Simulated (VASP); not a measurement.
# Zn4O (Pm-3m) in VASP: single point with PBE

Aim: the single point of Zn4O with PBE.

Program: VASP 6.6.1. These are calculated values, not measurements. Logs are shortened: lines on timing, memory, paths and dates and some standing lists are left out, and cuts for length are marked.

### 1 The cell of the first run

It takes space group Pm-3m (No. 221, cubic). Conventional cell: a = 4.624 Å, b = 4.624 Å, c = 4.624 Å, α = 90.00°, β = 90.00°, γ = 90.00°. Within 3.1 Å of Zn (site symmetry m-3m) lie 6 Zn at 2.31 Å. Zn (site symmetry 4/mmm) has 2 Zn at 2.31 Å within 3.1 Å. O (site symmetry m-3m) has 20 Zn at 3.27 to 4.00 Å within 4.3 Å.

The cell was generated, and may not be a known phase.

### 2 Single point, PBE

The input, INCAR:

```
SYSTEM = Zn4O
PREC     = Accurate       ! precision mode
ENCUT    = 600            ! plane-wave cutoff, eV
EDIFF    = 1E-6           ! SCF threshold, eV
ISMEAR   = 0              ! smearing method
SIGMA    = 0.2            ! smearing width, eV
LREAL    = .False.        ! projectors in reciprocal space
LASPH    = .True.         ! aspherical terms in the spheres
NELM     = 120            ! most SCF steps
ALGO     = Normal         ! electronic algorithm
ISIF     = 2              ! what is computed and relaxed
LWAVE    = .False.        ! write WAVECAR
LCHARG   = .False.        ! write CHGCAR
GGA      = PE             ! functional
NBANDS   = 35             ! bands
GGA_COMPAT= .False.
```

The input, KPOINTS:

```
regular mesh
0
Gamma
  4 4 4
  0 0 0
```

The input, POSCAR:

```
Zn4O
1.0
    4.6239502770      0.0000000000      0.0000000000
    0.0000000000      4.6239502770      0.0000000000
    0.0000000000      0.0000000000      4.6239502770
Zn O
4 1
Direct
    0.5000000000      0.5000000000      0.5000000000
    0.0000000000      0.5000000000      0.5000000000
    0.5000000000      0.0000000000      0.5000000000
    0.5000000000      0.5000000000      0.0000000000
    0.0000000000      0.0000000000      0.0000000000
```

Potentials or basis: VASP PAW PBE potentials, release 64 (Zn, O).

Launch:

```bash
$ cat potpaw_PBE.64/Zn/POTCAR potpaw_PBE.64/O/POTCAR > POTCAR
$ mpirun -np 1 vasp_std > vasp.out
```

OUTCAR:

```text
SYSTEM = Zn4O
   PREC = Accurate
   ENCUT = 600
   EDIFF = 1E-6
   ISMEAR = 0
   LREAL = .False.
   LASPH = .True.
   NELM = 120
   ISIF = 2
   GGA = PE

 ion  position               nearest neighbor table
   1  0.500  0.500  0.500-   2 2.31   3 2.31   4 2.31   4 2.31   3 2.31   2 2.31
   2  0.000  0.500  0.500-   1 2.31   1 2.31
   3  0.500  0.000  0.500-   1 2.31   1 2.31
   4  0.500  0.500  0.000-   1 2.31   1 2.31
   5  0.000  0.000  0.000-

  LATTYP: Found a simple cubic cell.
 ALAT       =     4.6239502770

  Lattice vectors:

 A1 = (   4.6239502770,   0.0000000000,   0.0000000000)
 A2 = (   0.0000000000,   4.6239502770,   0.0000000000)
 A3 = (   0.0000000000,   0.0000000000,   4.6239502770)

Analysis of symmetry for initial positions (statically):
=====================================================================
 Subroutine PRICEL returns:
 Original cell was already a primitive cell.

 Routine SETGRP: Setting up the symmetry group for a
 simple cubic supercell.

 Subroutine GETGRP returns: Found 48 space group operations
 (whereof 48 operations were pure point group operations)
 out of a pool of 48 trial point group operations.

The static configuration has the point symmetry O_h .

Analysis of symmetry for dynamics (positions and initial velocities):
=====================================================================
 Subroutine PRICEL returns:
 Original cell was already a primitive cell.

 Routine SETGRP: Setting up the symmetry group for a
 simple cubic supercell.

 Subroutine GETGRP returns: Found 48 space group operations
 (whereof 48 operations were pure point group operations)
 out of a pool of 48 trial point group operations.

The dynamic configuration has the point symmetry O_h .

 Subroutine INISYM returns: Found 48 space group operations
 (whereof 48 operations are pure point group operations),
 and found     1 'primitive' translations

----------------------------------------------------------------------------------------

                                     Primitive cell

  volume of cell :      98.8643

  direct lattice vectors                    reciprocal lattice vectors
     4.623950277  0.000000000  0.000000000     0.216265301  0.000000000  0.000000000
     0.000000000  4.623950277  0.000000000     0.000000000  0.216265301  0.000000000
     0.000000000  0.000000000  4.623950277     0.000000000  0.000000000  0.216265301

  length of vectors
     4.623950277  4.623950277  4.623950277     0.216265301  0.216265301  0.216265301

  position of ions in fractional coordinates (direct lattice)
     0.500000000  0.500000000  0.500000000
     0.000000000  0.500000000  0.500000000
     0.500000000  0.000000000  0.500000000
     0.500000000  0.500000000  0.000000000
     0.000000000  0.000000000  0.000000000

  ion indices of the primitive-cell ions
   primitive index   ion index
                 1           1
                 2           2
                 3           3
                 4           4
                 5           5

----------------------------------------------------------------------------------------

 KPOINTS: regular mesh

Automatic generation of k-mesh.
 Grid dimensions read from file:
 generate k-points for:    4    4    4

 Generating k-lattice:

  Cartesian coordinates                     Fractional coordinates (reciprocal lattice)
     0.054066325  0.000000000  0.000000000     0.250000000  0.000000000  0.000000000
     0.000000000  0.054066325  0.000000000     0.000000000  0.250000000  0.000000000
     0.000000000  0.000000000  0.054066325     0.000000000  0.000000000  0.250000000

  Length of vectors
     0.054066325  0.054066325  0.054066325

  Shift w.r.t. Gamma in fractional coordinates (k-lattice)
     0.000000000  0.000000000  0.000000000

 Subroutine IBZKPT returns following result:
 ===========================================

 Found     10 irreducible k-points:

 Following reciprocal coordinates:
            Coordinates               Weight
  0.000000  0.000000  0.000000      1.000000
  0.250000  0.000000  0.000000      6.000000
  0.500000  0.000000  0.000000      3.000000
  0.250000  0.250000  0.000000     12.000000
  0.500000  0.250000  0.000000     12.000000
  0.500000  0.500000  0.000000      3.000000
  0.250000  0.250000  0.250000      8.000000
  0.500000  0.250000  0.250000     12.000000
  0.500000  0.500000  0.250000      6.000000
  0.500000  0.500000  0.500000      1.000000
   k-points           NKPTS =     10   k-points in BZ     NKDIM =     10   number of bands    NBANDS=     35
   number of dos      NEDOS =    301   number of ions     NIONS =      5
   total plane-waves  NPLWV =  64000
   dimension x,y,z NGX =    40 NGY =   40 NGZ =   40
   dimension x,y,z NGXF=    80 NGYF=   80 NGZF=   80
   ions per type =               4   1
   NGX,Y,Z   is equivalent  to a cutoff of  14.38, 14.38, 14.38 a.u.
   NGXF,Y,Z  is equivalent  to a cutoff of  28.76, 28.76, 28.76 a.u.
 SYSTEM =  Zn4O
   PREC   = accura    normal or accurate (medium, high low for compatibility)
   ISTART =      0    job   : 0-new  1-cont  2-samecut
   ICHARG =      2    charge: 1-file 2-atom 10-const
   ISPIN  =      1    spin polarized calculation?
   LNONCOLLINEAR =      F non collinear calculations
   LSORBIT =      F    spin-orbit coupling
   LASPH  =      T    aspherical Exc in radial PAW
   ENCUT  =  600.0 eV  44.10 Ry    6.64 a.u.   9.24  9.24  9.24*2*pi/ulx,y,z
   NELM   =    120;   NELMIN=  2; NELMDL= -5     # of ELM steps
   EDIFF  = 0.1E-05   stopping-criterion for ELM
   LREAL  =      F    real-space projection
   EDIFFG = 0.1E-04   stopping-criterion for IOM
   NSW    =      0    number of steps for IOM
   IBRION =     -1    ionic relax: 0-MD 1-quasi-New 2-CG
   NFREE  =      0    steps in history (QN), initial steepest desc. (CG)
   ISIF   =      2    stress and relaxation
   ISYM   =      2    0-nonsym 1-usesym 2-fastsym
   POTIM  = 0.5000    time-step for ionic-motion
   TEBEG  =    0.0;   TEEND  =   0.0 temperature during run
   PSTRESS=    0.0 pullay stress
   NELECT =      54.0000    total number of electrons
   NUPDOWN=      -1.0000    fix difference up-down
   EMIN   =  10.00;   EMAX   =-10.00  energy-range for DOS
   EFERMI =   0.00;   METHOD = LEGACY
   ISMEAR =     0;   SIGMA  =   0.20  broadening in eV -4-tet -1-fermi 0-gaus
   EFERMI_NEDOS =   21; number of points for ismear=-14 and -15
   IALGO  =     38    algorithm
   IMIX   =      4    mixing-type and parameters
     AMIX     =   0.40;   BMIX     =  1.00
     AMIX_MAG =   1.60;   BMIX_MAG =  1.00
  volume/ion in A,a.u.               =      19.77       133.43
  Fermi-wavevector in a.u.,A,eV,Ry     =   1.338216  2.528862 24.365618  1.790822
  Thomas-Fermi vector in A             =   2.466704
   LORBIT       =      0    0 simple, 1 ext, 2 COOP (PROOUT), +10 PAW based schemes
   GGA     = PE    functional components
   LHFCALC =     F    Hartree Fock is set to
   AEXX    =    0.0000 exact exchange contribution
   IVDW    =     0    specifies the selected vdW correction
   LEPSILON=     F    determine dielectric tensor
   LRPA    =     F    only Hartree local field effects (RPA)
 non-spin polarized calculation
 Gauss-broadening in eV      SIGMA  =   0.20
  energy-cutoff  :      600.00
  volume of cell :       98.86
 maximum number of plane-waves:      3362
 NGX is ok and might be reduce to    40

 number of electron      54.0000029 magnetization

 Free energy of the ion-electron system (eV)
  ---------------------------------------------------
  ext. energy  EPLUGINS =         0.00000000
  ---------------------------------------------------
  free energy    TOTEN  =        -6.37322060 eV

  energy without entropy =       -6.28909872  energy(sigma->0) =       -6.33115966

 E-fermi :   0.0725     XC(G=0):  -9.4712

 val. band max:        0.0411917928   @ k =   0.2500   0.2500   0.0000
 cond. band min:       0.1114410560   @ k =   0.5000   0.2500   0.2500
 fundamental gap:      0.0702492632
 Fermi energy:         0.0724939096

 k-point     1 :       0.0000    0.0000    0.0000
  band No.  band energies     occupation
      1     -15.0032      2.00000
      2      -8.7926      2.00000
      3      -8.7926      2.00000
      4      -8.7516      2.00000
      5      -8.3344      2.00000
      6      -8.3344      2.00000
[... 27 lines left out ...]
     34       6.9754      0.00000
     35       8.3866      0.00000

 k-point     2 :       0.2500    0.0000    0.0000
  band No.  band energies     occupation
      1     -14.9931      2.00000
      2      -8.7892      2.00000
      3      -8.7656      2.00000
      4      -8.3880      2.00000
      5      -8.3304      2.00000
      6      -8.2645      2.00000
[... 27 lines left out ...]
     34       5.9864      0.00000
     35       7.2304      0.00000

 k-point     3 :       0.5000    0.0000    0.0000
  band No.  band energies     occupation
      1     -14.9831      2.00000
      2      -8.7858      2.00000
      3      -8.7531      2.00000
      4      -8.3264      2.00000
      5      -8.1832      2.00000
      6      -8.1832      2.00000
[... 27 lines left out ...]
     34       6.0701      0.00000
     35       7.5956      0.00000
[... 191 lines left out ...]
 k-point     9 :       0.5000    0.5000    0.2500
  band No.  band energies     occupation
      1     -14.9651      2.00000
      2      -8.4986      2.00000
      3      -8.1691      2.00000
      4      -8.1004      2.00000
      5      -8.1004      2.00000
      6      -8.0118      2.00000
[... 27 lines left out ...]
     34       8.7750      0.00000
     35       9.4500      0.00000

 k-point    10 :       0.5000    0.5000    0.5000
  band No.  band energies     occupation
      1     -14.9604      2.00000
      2      -8.1656      2.00000
      3      -8.1656      2.00000
      4      -8.0096      2.00000
      5      -8.0096      2.00000
      6      -8.0096      2.00000
[... 27 lines left out ...]
     34       9.6046      0.00000
     35      11.2397      0.00000

------------------------ aborting loop because EDIFF is reached ----------------------------------------

  FORCE on cell =-STRESS in cart. coord.  units (eV):
  Direction    XX          YY          ZZ          XY          YZ          ZX
  --------------------------------------------------------------------------------------
  -------------------------------------------------------------------------------------
  Total        0.1427786      0.1427786      0.1427786      0.0000000      0.0000000      0.0000000
  in kB        2.3138447      2.3138447      2.3138447      0.0000000      0.0000000      0.0000000
  external PRESSURE =       2.3138447 kB  Pullay stress =       0.0000000 kB

 VOLUME and BASIS-vectors are now :
 -----------------------------------------------------------------------------
  energy-cutoff  :      600.00
  volume of cell :       98.86
      direct lattice vectors                 reciprocal lattice vectors
     4.623950277  0.000000000  0.000000000     0.216265301  0.000000000  0.000000000
     0.000000000  4.623950277  0.000000000     0.000000000  0.216265301  0.000000000
     0.000000000  0.000000000  4.623950277     0.000000000  0.000000000  0.216265301

 POSITION                                       TOTAL-FORCE (eV/Angst)
 -----------------------------------------------------------------------------------
      2.31198      2.31198      2.31198         0.000000      0.000000      0.000000
      0.00000      2.31198      2.31198         0.000000      0.000000      0.000000
      2.31198      0.00000      2.31198         0.000000      0.000000      0.000000
      2.31198      2.31198      0.00000         0.000000      0.000000      0.000000
      0.00000      0.00000      0.00000         0.000000      0.000000      0.000000
 -----------------------------------------------------------------------------------
    total drift:                               -0.000000     -0.000000     -0.000000

  FREE ENERGIE OF THE ION-ELECTRON SYSTEM (eV)
  ---------------------------------------------------
  free  energy   TOTEN  =        -6.3732206017 eV

  energy  without entropy=       -6.2890987157  energy(sigma->0) =       -6.33115966
```

Wall time 57 s (1 thread of Intel Xeon (Emerald Rapids), shared host); peak memory 0.24 GiB.

What came out:

```yaml
Free_energy: -6.3732 eV
Pressure: 0.2 GPa
Band_gap_on_the_k_mesh: zero (bands 27 and 28 overlap by 1.85 eV)
```

The gap in the log of VASP goes by the Fermi energy; the results here count the filled bands.